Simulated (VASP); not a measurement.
## Mn2RuSe4: single point with PBE

The system is Mn2RuSe4.

```xyz
7
Lattice="5.5118 0.0000 0.0000 0.0000 5.5118 0.0000 0.0000 0.0000 5.5409" Properties=species:S:1:pos:R:3 pbc="T T T"
Mn    0.0000    0.0000    0.0000
Mn    2.7559    2.7559    0.0000
Ru    0.0000    0.0000    2.7705
Se    1.2639    2.7559    3.8147
Se    4.2479    2.7559    3.8147
Se    2.7559    4.2479    1.7262
Se    2.7559    1.2639    1.7262
```

The cell was generated, and may not be a known phase.

```
Program             : VASP 6.6.1
Task                : single point
Functional          : PBE
Potentials or basis : VASP PAW PBE potentials, release 64 (Mn_pv, Ru_pv, Se)
Cutoff              : 520 eV
k mesh              : 2 × 2 × 3
Occupations         : gaussian, width 0.15 eV
Spin                : collinear spin, ferromagnetic start
Starting moments    : [4.0, 4.0, 1.0, 0.0, 0.0, 0.0, 0.0] μB
```

The pressure is 0.2 GPa, the largest force is 0.075 eV/Å and the net moment is 6.09 μB per cell. The site moments are Mn +4.46, +2.87; Ru -1.40; Se -0.10 μB. The valence electrons inside the program's atomic spheres are Mn 11.22, 11.80; Ru 12.31; Se 3.78.

Forces in eV/Å, atoms in the order of the input:
```
Mn   0.000  0.000  0.000
Mn   0.000  0.000  0.000
Ru   0.000  0.000  0.000
Se  -0.075  0.000 -0.002
Se   0.075  0.000 -0.002
Se   0.000  0.075  0.002
Se   0.000 -0.075  0.002
```

Stress tensor (GPa, compression positive):
```
-0.08  0.00  0.00
 0.00 -0.08  0.00
 0.00  0.00  0.63
```

Levels at points of the mesh, in eV from the Fermi level:
Spin up:
```csv
k point,band 33,band 34,band 35,band 36,band 37,band 38
"(0.00, 0.00, 0.00)",-0.60,0.08,0.08,0.11,0.26,0.29
"(0.50, 0.00, 0.00)",-0.75,-0.52,-0.22,-0.01,0.55,0.76
"(0.50, 0.50, 0.00)",-0.64,-0.26,-0.26,-0.12,0.25,0.25
```
Spin down:
| k point | band 25 | band 26 | band 27 | band 28 | band 29 | band 30 | band 31 | band 32 | band 33 | band 34 |
| --- | --- | --- | --- | --- | --- | --- | --- | --- | --- | --- |
| (0.00, 0.00, 0.00) | -1.01 | -0.86 | -0.74 | -0.55 | -0.07 | 0.45 | 0.78 | 0.81 | 0.81 | 1.07 |
| (0.50, 0.00, 0.00) | -1.40 | -1.01 | -0.98 | -0.92 | 0.18 | 0.19 | 0.66 | 0.79 | 0.85 | 0.98 |
| (0.50, 0.50, 0.00) | -1.53 | -1.15 | -1.15 | -1.04 | -0.83 | -0.44 | 0.09 | 0.91 | 1.05 | 1.35 |

Wall time 76 s on 1 thread of AMD EPYC 9R45 96-Core Processor (Zen 5), with other jobs on the host, peak memory 0.31 GiB.

Caveat: the k points lie up to 0.57 Å⁻¹ apart; semilocal functionals often make such compounds metallic where correlation or magnetic order opens a gap, which also shifts bond lengths; the run started ferromagnetic, and an antiferromagnetic order may lie lower in energy. With open d or f shells a metallic result of PBE can be an artefact of self-interaction; +U or a hybrid may open a gap.
